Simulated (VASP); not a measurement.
A run of VASP 6.6.1 is set up as follows.

INCAR

```
SYSTEM = InSb
  PREC = Accurate
  ENCUT = 400
  EDIFF = 1E-6
  ISMEAR = 0
  SIGMA = 0.05
  LREAL = .FALSE.
  LASPH = .TRUE.
  NELM = 120
  ALGO = Normal
  ISIF = 2
  LWAVE = .FALSE.
  LCHARG = .TRUE.
  LDIPOL = .TRUE.
  IDIPOL = 3
  DIPOL = 0.5 0.5 0.382
  GGA = PE
  IVDW = 12
  LELF = .TRUE.
  LVHAR = .TRUE.
  LVACPOTAV = .TRUE.
  NBANDS = 26
  GGA_COMPAT = .FALSE.
  NELMDL = -8
```

KPOINTS

```
Automatic mesh
0
G
  6 6 1
  0 0 0
```

Contents of POSCAR:

```
InSb
1.0
    4.6453220799      0.0000000000      0.0000000000
   -2.3226610400      4.0229669299      0.0000000000
    0.0000000000      0.0000000000     19.0491156800
In Sb
2 2
Direct
    0.3333333333      0.6666666667      0.2768925303
    0.8888888889      0.1111111111      0.5285870404
    0.6666666667      0.3333333333      0.2362314385
    0.5555555556      0.4444444444      0.4879259487
```

Potentials or basis: VASP PAW PBE potentials, release 64 (In_d, Sb).

Command:

```console
$ cat potpaw_PBE.64/In_d/POTCAR potpaw_PBE.64/Sb/POTCAR > POTCAR
$ mpirun -np 1 vasp_std > vasp.out
```

Question: Estimate the largest force.

Answer: 0.176 eV/Å.

Question: What does it give for the dispersion energy per atom?

Answer: -0.189 eV.

Question: What does it give for the band gap on the k mesh?

Answer: 0.20 eV (least direct gap 0.21 eV).

Forces on the atoms (eV/Å):
```
In   0.007 -0.004  0.145
In   0.016 -0.009  0.027
Sb   0.025 -0.015 -0.005
Sb  -0.049  0.028 -0.166
```

Caveat: the cell differs from its parent crystal (layers slid over each other); semilocal functionals underestimate gaps, and a narrow one can read as zero; spin-orbit coupling is left out, which moves the levels of the heavy elements.

The PBE+D3(BJ) single point behind this (4 atoms in its input) took 3.2 min of wall time on one MPI rank of Intel Xeon (Emerald Rapids). The host was shared with other jobs.
